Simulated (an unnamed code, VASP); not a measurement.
# Two plane-wave programs on Ru

The input POSCAR:

```
Ru
1.0
    2.7237197275      0.0000000000      0.0000000000
   -1.3618598638      2.3588104769      0.0000000000
    0.0000000000      0.0000000000      4.3102577801
Ru
2
Direct
    0.6666666667      0.3333333333      0.7500000000
    0.3333333333      0.6666666667      0.2500000000
```

The input INCAR.step1:

```
SYSTEM = Ru
PREC     = Accurate       ! precision mode
ENCUT    = 620            ! plane-wave cutoff, eV
ISMEAR   = -1             ! smearing method
SIGMA    = 0.05           ! smearing width, eV
LREAL    = .FALSE.        ! projectors in reciprocal space
LASPH    = .TRUE.         ! aspherical terms in the spheres
NELM     = 120            ! most SCF steps
NBANDS   = 23             ! bands
GGA      = PE             ! functional
ALGO     = Normal         ! electronic algorithm
EDIFF    = 1E-5           ! SCF threshold, eV
LWAVE    = .TRUE.         ! write WAVECAR
LCHARG   = .FALSE.        ! write CHGCAR
GGA_COMPAT= .FALSE.
```

INCAR.step2

```
SYSTEM = Ru
PREC     = Accurate       ! precision mode
ENCUT    = 620            ! plane-wave cutoff, eV
EDIFF    = 1E-6           ! SCF threshold, eV
ISMEAR   = -1             ! smearing method
SIGMA    = 0.05           ! smearing width, eV
LREAL    = .FALSE.        ! projectors in reciprocal space
LASPH    = .TRUE.         ! aspherical terms in the spheres
NELM     = 120            ! most SCF steps
ALGO     = Normal         ! electronic algorithm
ISIF     = 2              ! what is computed and relaxed
LWAVE    = .FALSE.        ! write WAVECAR
LCHARG   = .TRUE.         ! write CHGCAR
METAGGA  = R2SCAN         ! meta-GGA
LMIXTAU  = .TRUE.       
LUSE_VDW = .TRUE.       
IVDW_NL  = 2            
BPARAM   = 11.95        
CPARAM   = 0.0093       
LELF     = .TRUE.         ! ELF
LVHAR    = .TRUE.       
NBANDS   = 23             ! bands
ISTART   = 1            
GGA_COMPAT= .FALSE.
```

The input KPOINTS:

```
Automatic mesh
0
G
  11 11 6
  0 0 0
```

File input.yaml:

```yaml
crystal:
  lattice:
    - [2.7237197275, 0.0, 0.0]
    - [-1.3618598638, 2.3588104769, 0.0]
    - [0.0, 0.0, 4.3102577801]
  atoms:
    - { symbol: Ru, position: [0.6666666667, 0.3333333333, 0.75] }
    - { symbol: Ru, position: [0.3333333333, 0.6666666667, 0.25] }
hamiltonian:
  xc: r2scan
  pseudopotentials: { kind: paw }
  dispersion: rvv10
kpoints:
  mp_grid: { grid: [11, 11, 6] }
scf:
  occupations: { method: fermi_dirac, width: 0.05 }
output:
  forces: true
  stress: true
  eigenvalues: true
  write_density: true
  write_potential: true
  elf: true
  volumetric_format: npy
```

Alike in both runs: task single point; functional r2SCAN; dispersion rVV10; k mesh 11 × 11 × 6; occupations fermi-dirac, width 0.05 eV; no spin polarisation.

|  | VASP | unnamed code |
| --- | --- | --- |
| version | VASP 6.6.1 | unnamed code |
| potentials or method | VASP PAW PBE potentials, release 64 (Ru_sv) | unnamed-code PAW |
| plane-wave cutoff (eV) | 620 | 500 |
| valence electrons in the cell | 32 | 32 |

The unnamed code gave:

```
gap on the k mesh at the Fermi level (eV)                     : none
pressure (GPa)                                                : -10.8
traceless stress, the component that is largest in VASP (GPa) : -0.91
```

Question: Estimate VASP's values.

Answer: gap on the k mesh at the Fermi level (eV): none; pressure (GPa): -10.3; traceless stress, the component that is largest in VASP (GPa): -0.90.

VASP's potentials were made for PBE, not for r2SCAN. A gap of «none» marks a metal or a gap that the smearing closes.

How long it took:

- unnamed code: 4 s of wall time on 2 threads of an Arm Neoverse V1, started by `dft run input.yaml --threads 2 --pin off --max-ram 5120MiB --backend cpu --events-out ev --progress --plain --runs-dir out`.

Each time is that of a single run on a shared host, so it is rough. A time includes anything else that the run computed. The unnamed code was a development build. These times show the scale of the cost.
